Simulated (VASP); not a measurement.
## Al3Cl: single point with PBE

Crystal: Al3Cl.

```
CELL_PARAMETERS angstrom
4.34541 0.00000 0.00000
0.00000 4.34541 0.00000
0.00000 0.00000 4.34541
ATOMIC_POSITIONS crystal
Cl 0.00000 0.00000 0.00000
Al 0.00000 0.50000 0.50000
Al 0.50000 0.00000 0.50000
Al 0.50000 0.50000 0.00000
```

* Program: VASP 6.6.1
* Task: single point
* Functional: PBE
* Potentials or basis: VASP PAW PBE potentials, release 64 (Cl, Al)
* Cutoff: 500 eV
* k mesh: 5 × 5 × 5
* Occupations: fermi-dirac, width 0.1 eV
* Spin: no spin polarisation

* Pressure: 0.0 GPa
* Band gap on the k mesh: zero (bands 8 and 9 overlap by 0.76 eV)

Levels at points of the mesh, in eV from the Fermi level:
```
           k point  band 6  band 7  band 8  band 9  band 10  band 11
(0.00, 0.00, 0.00)   -1.53   -1.53    0.39    0.39     0.39     3.80
```

Run time: 14 s on 1 thread of Intel Xeon 8481C (shared host), peak memory 0.17 GiB.
